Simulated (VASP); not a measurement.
Here is a VASP 6.6.1 calculation.

Contents of INCAR:

```
ALGO     = Normal         # electronic algorithm
EDIFF    = 1E-6           # SCF threshold, eV
ENCUT    = 600            # plane-wave cutoff, eV
GGA      = CA             # functional
GGA_COMPAT= F            
ISIF     = 2              # what is computed and relaxed
ISMEAR   = 0              # smearing method
LASPH    = T              # aspherical terms in the spheres
LCHARG   = F              # write CHGCAR
LREAL    = F              # projectors in reciprocal space
LWAVE    = F              # write WAVECAR
NBANDS   = 11             # bands
NELM     = 120            # most SCF steps
PREC     = Accurate       # precision mode
SIGMA    = 0.01           # smearing width, eV
```

KPOINTS

```
k-points
0
Gamma
  2 2 2
```

The input POSCAR:

```
BeTe
1.0
    0.0000000000      2.8286236224      2.8286236224
    2.8286236224      0.0000000000      2.8286236224
    2.8286236224      2.8286236224      0.0000000000
Be Te
1 1
Direct
    0.0000000000      0.0000000000      0.0000000000
    0.2500000000      0.2500000000      0.2500000000
```

Potentials or basis: VASP PAW LDA potentials, release 64 (Be, Te).

Run with:

```bash
$ cat potpaw_LDA.64/Be/POTCAR potpaw_LDA.64/Te/POTCAR > POTCAR
$ mpirun -np 1 vasp_std > vasp.out
```

**Question.** Predict the band gap on the k mesh.

**Answer.** 1.71 eV, indirect (least direct gap 3.44 eV).

**Question.** Predict the pressure.

**Answer.** 4.2 GPa.

Caveat: the k points lie up to 0.96 Å⁻¹ apart; spin-orbit coupling is left out, which moves the levels of the heavy elements. A k mesh can miss the band edges.

The LDA single point behind this (2 atoms in its input) took 3.1 s on one MPI rank of AMD EPYC 7R13 (Zen 3). The host was shared with other jobs.
